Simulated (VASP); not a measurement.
# HfTe3W3 (Pm-3m) in VASP: notebook

HfTe3W3 is run at these levels: PBE; tasks: single point.

Program: VASP 6.6.1. These are calculated values, not measurements. Logs are shortened: lines on timing, memory, paths and dates and some standing lists are left out, and cuts for length are marked.

### Step 1. The cell of the first run

Symmetry: Pm-3m, No. 221, cubic system. The conventional cell has a = 5.485 Å, b = 5.485 Å, c = 5.485 Å, α = 90.00°, β = 90.00°, γ = 90.00°. Hf (site symmetry m-3m) has 6 Te at 2.74 Å within 3.6 Å. Within 3.6 Å of Te (site symmetry 4/mmm) lie 2 Hf at 2.74 Å and 4 W at 2.74 Å. W (site symmetry 4/mmm) has 4 Te at 2.74 Å within 3.6 Å.

The cell was generated, and may not be a known phase.

### Step 2. Single point, PBE

Contents of INCAR:

```
SYSTEM = HfTe3W3
PREC = Accurate
ENCUT = 500
EDIFF = 1E-6
ISMEAR = 0
SIGMA = 0.2
LREAL = .False.
LASPH = .True.
NELM = 120
ALGO = Normal
ISIF = 2
LWAVE = .False.
LCHARG = .False.
GGA = PE
NBANDS = 44
GGA_COMPAT = .False.
```

Contents of KPOINTS:

```
regular mesh
0
Gamma
  3 3 3
  0 0 0
```

Contents of POSCAR:

```
HfTe3W3
1.0
    5.4853760576      0.0000000000      0.0000000000
    0.0000000000      5.4853760576      0.0000000000
    0.0000000000      0.0000000000      5.4853760576
Hf Te W
1 3 3
Direct
    0.5000000000      0.5000000000      0.5000000000
    0.5000000000      0.5000000000      0.0000000000
    0.0000000000      0.5000000000      0.5000000000
    0.5000000000      0.0000000000      0.5000000000
    0.5000000000      0.0000000000      0.0000000000
    0.0000000000      0.5000000000      0.0000000000
    0.0000000000      0.0000000000      0.5000000000
```

Potentials or basis: VASP PAW PBE potentials, release 64 (Hf_pv, Te, W_sv).

The run is started by

```sh
$ cat potpaw_PBE.64/Hf_pv/POTCAR potpaw_PBE.64/Te/POTCAR potpaw_PBE.64/W_sv/POTCAR > POTCAR
$ mpirun -np 1 vasp_std > vasp.out
```

OUTCAR:

```text
SYSTEM = HfTe3W3
   PREC = Accurate
   ENCUT = 500
   EDIFF = 1E-6
   ISMEAR = 0
   LREAL = .False.
   LASPH = .True.
   NELM = 120
   ISIF = 2
   GGA = PE

 ion  position               nearest neighbor table
   1  0.500  0.500  0.500-   2 2.74   3 2.74   4 2.74   2 2.74   4 2.74   3 2.74
   2  0.500  0.500  0.000-   1 2.74   5 2.74   6 2.74   1 2.74   5 2.74   6 2.74
   3  0.000  0.500  0.500-   1 2.74   6 2.74   7 2.74   6 2.74   7 2.74   1 2.74
   4  0.500  0.000  0.500-   1 2.74   5 2.74   7 2.74   5 2.74   1 2.74   7 2.74
   5  0.500  0.000  0.000-   2 2.74   4 2.74   4 2.74   2 2.74
   6  0.000  0.500  0.000-   2 2.74   3 2.74   3 2.74   2 2.74
   7  0.000  0.000  0.500-   3 2.74   4 2.74   3 2.74   4 2.74

  LATTYP: Found a simple cubic cell.
 ALAT       =     5.4853760576

  Lattice vectors:

 A1 = (   5.4853760576,   0.0000000000,   0.0000000000)
 A2 = (   0.0000000000,   5.4853760576,   0.0000000000)
 A3 = (   0.0000000000,   0.0000000000,   5.4853760576)

Analysis of symmetry for initial positions (statically):
=====================================================================
 Subroutine PRICEL returns:
 Original cell was already a primitive cell.

 Routine SETGRP: Setting up the symmetry group for a
 simple cubic supercell.

 Subroutine GETGRP returns: Found 48 space group operations
 (whereof 48 operations were pure point group operations)
 out of a pool of 48 trial point group operations.

The static configuration has the point symmetry O_h .

Analysis of symmetry for dynamics (positions and initial velocities):
=====================================================================
 Subroutine PRICEL returns:
 Original cell was already a primitive cell.

 Routine SETGRP: Setting up the symmetry group for a
 simple cubic supercell.

 Subroutine GETGRP returns: Found 48 space group operations
 (whereof 48 operations were pure point group operations)
 out of a pool of 48 trial point group operations.

The dynamic configuration has the point symmetry O_h .

 Subroutine INISYM returns: Found 48 space group operations
 (whereof 48 operations are pure point group operations),
 and found     1 'primitive' translations

----------------------------------------------------------------------------------------

                                     Primitive cell
[... 81 lines left out ...]
   LREAL  =      F    real-space projection
   EDIFFG = 0.1E-04   stopping-criterion for IOM
   NSW    =      0    number of steps for IOM
   IBRION =     -1    ionic relax: 0-MD 1-quasi-New 2-CG
   NFREE  =      0    steps in history (QN), initial steepest desc. (CG)
   ISIF   =      2    stress and relaxation
   ISYM   =      2    0-nonsym 1-usesym 2-fastsym
   POTIM  = 0.5000    time-step for ionic-motion
   TEBEG  =    0.0;   TEEND  =   0.0 temperature during run
   PSTRESS=    0.0 pullay stress
   NELECT =      70.0000    total number of electrons
   NUPDOWN=      -1.0000    fix difference up-down
   EMIN   =  10.00;   EMAX   =-10.00  energy-range for DOS
   EFERMI =   0.00;   METHOD = LEGACY
   ISMEAR =     0;   SIGMA  =   0.20  broadening in eV -4-tet -1-fermi 0-gaus
   EFERMI_NEDOS =   21; number of points for ismear=-14 and -15
   IALGO  =     38    algorithm
   IMIX   =      4    mixing-type and parameters
     AMIX     =   0.40;   BMIX     =  1.00
     AMIX_MAG =   1.60;   BMIX_MAG =  1.00
  volume/ion in A,a.u.               =      23.58       159.12
  Fermi-wavevector in a.u.,A,eV,Ry     =   1.229989  2.324342 20.583874  1.512872
  Thomas-Fermi vector in A             =   2.364855
   LORBIT       =      0    0 simple, 1 ext, 2 COOP (PROOUT), +10 PAW based schemes
   GGA     = PE    functional components
   LHFCALC =     F    Hartree Fock is set to
   AEXX    =    0.0000 exact exchange contribution
   IVDW    =     0    specifies the selected vdW correction
   LEPSILON=     F    determine dielectric tensor
   LRPA    =     F    only Hartree local field effects (RPA)
 non-spin polarized calculation
 Gauss-broadening in eV      SIGMA  =   0.20
  energy-cutoff  :      500.00
  volume of cell :      165.05
 maximum number of plane-waves:      4212
   NGX = 21   NGY = 21   NGZ = 21

 number of electron      70.0000024 magnetization

 Free energy of the ion-electron system (eV)
  ---------------------------------------------------
  ext. energy  EPLUGINS =         0.00000000
  ---------------------------------------------------
  free energy    TOTEN  =       -47.06883302 eV

  energy without entropy =      -46.82119766  energy(sigma->0) =      -46.94501534

 E-fermi :   8.1963     XC(G=0): -10.9856

 val. band max:        8.1332521772   @ k =   0.3333   0.3333   0.3333
 cond. band min:       8.2289403359   @ k =   0.3333   0.0000   0.0000
 fundamental gap:      0.0956881587
 Fermi energy:         8.1963004346

 k-point     1 :       0.0000    0.0000    0.0000
  band No.  band energies     occupation
      1     -66.0456      2.00000
      2     -66.0444      2.00000
      3     -66.0444      2.00000
      4     -30.2843      2.00000
      5     -30.2843      2.00000
      6     -30.2843      2.00000
[... 177 lines left out ...]
     43      10.4891      0.00000
     44      11.1813      0.00000

------------------------ aborting loop because EDIFF is reached ----------------------------------------

  FORCE on cell =-STRESS in cart. coord.  units (eV):
  Direction    XX          YY          ZZ          XY          YZ          ZX
  --------------------------------------------------------------------------------------
  -------------------------------------------------------------------------------------
  Total       -0.1471370     -0.1471370     -0.1471370      0.0000000     -0.0000000      0.0000000
  in kB       -1.4282798     -1.4282798     -1.4282798      0.0000000     -0.0000000      0.0000000
  external PRESSURE =      -1.4282798 kB  Pullay stress =       0.0000000 kB

 VOLUME and BASIS-vectors are now :
 -----------------------------------------------------------------------------
  energy-cutoff  :      500.00
  volume of cell :      165.05
      direct lattice vectors                 reciprocal lattice vectors
     5.485376058  0.000000000  0.000000000     0.182302907  0.000000000  0.000000000
     0.000000000  5.485376058  0.000000000     0.000000000  0.182302907  0.000000000
     0.000000000  0.000000000  5.485376058     0.000000000  0.000000000  0.182302907

 POSITION                                       TOTAL-FORCE (eV/Angst)
 -----------------------------------------------------------------------------------
      2.74269      2.74269      2.74269         0.000000      0.000000      0.000000
      2.74269      2.74269      0.00000         0.000000      0.000000      0.000000
      0.00000      2.74269      2.74269         0.000000      0.000000      0.000000
      2.74269      0.00000      2.74269         0.000000      0.000000      0.000000
      2.74269      0.00000      0.00000         0.000000      0.000000      0.000000
      0.00000      2.74269      0.00000         0.000000      0.000000      0.000000
      0.00000      0.00000      2.74269         0.000000      0.000000      0.000000
 -----------------------------------------------------------------------------------
    total drift:                               -0.000000      0.000000      0.000000

  FREE ENERGIE OF THE ION-ELECTRON SYSTEM (eV)
  ---------------------------------------------------
  free  energy   TOTEN  =       -47.0688330227 eV

  energy  without entropy=      -46.8211976554  energy(sigma->0) =      -46.94501534
```

Wall time 44 s (1 thread of Intel Xeon 8481C, shared host); peak memory 0.25 GiB.

What came out:

* Free energy: -47.0688 eV
* Pressure: -0.1 GPa
* Band gap on the k mesh: zero (bands 35 and 36 overlap by 1.03 eV)

Caveat: the k points lie up to 0.38 Å⁻¹ apart, too coarse for converged energies and pressures of a metal; spin-orbit coupling is left out, which moves the levels of the heavy elements.

### Step 3. Single point, PBE

Contents of INCAR:

```
SYSTEM = HfTe3W3
PREC = Accurate ; ENCUT = 500
EDIFF = 1E-6 ; ISMEAR = 0
SIGMA = 0.2 ; LREAL = .False.
LASPH = .True. ; NELM = 120
ALGO = Normal ; ISIF = 2
LWAVE = .False. ; LCHARG = .False.
GGA = PE ; NBANDS = 44
GGA_COMPAT = .False.
```

KPOINTS is that of step 2.

Contents of POSCAR:

```
HfTe3W3
1.0
    5.4848769323      0.0000000000      0.0000000000
    0.0000000000      5.4848769323      0.0000000000
    0.0000000000      0.0000000000      5.4848769323
Hf Te W
1 3 3
Direct
    0.0000000000      0.0000000000      0.0000000000
    0.5000000000      0.0000000000      0.0000000000
    0.0000000000      0.5000000000      0.0000000000
    0.0000000000      0.0000000000      0.5000000000
    0.5000000000      0.0000000000      0.5000000000
    0.5000000000      0.5000000000      0.0000000000
    0.0000000000      0.5000000000      0.5000000000
```

Potentials or basis: VASP PAW PBE potentials, release 64 (Hf_pv, Te, W_sv).

The run is started by

```sh
$ cat potpaw_PBE.64/Hf_pv/POTCAR potpaw_PBE.64/Te/POTCAR potpaw_PBE.64/W_sv/POTCAR > POTCAR
$ mpirun -np 1 vasp_std > vasp.out
```

It took 36 s on 1 thread of Intel Xeon 8481C, shared host; peak memory 0.25 GiB.

The run converged. Its results:

```
Free energy            : -47.0689 eV
Pressure               : -0.1 GPa
Band gap on the k mesh : zero (bands 35 and 36 overlap by 1.03 eV)
```

Levels at points of the mesh, in eV from the Fermi level:
```tsv
k point	band 31	band 32	band 33	band 34	band 35	band 36	band 37	band 38	band 39	band 40
(0.00, 0.00, 0.00)	-1.97	-1.15	-1.15	-1.15	-0.94	-0.94	-0.43	0.17	0.17	0.50
```

Caveat: the k points lie up to 0.38 Å⁻¹ apart, too coarse for converged energies and pressures of a metal; spin-orbit coupling is left out, which moves the levels of the heavy elements.

The gap in the log of VASP goes by the Fermi energy; the results here count the filled bands.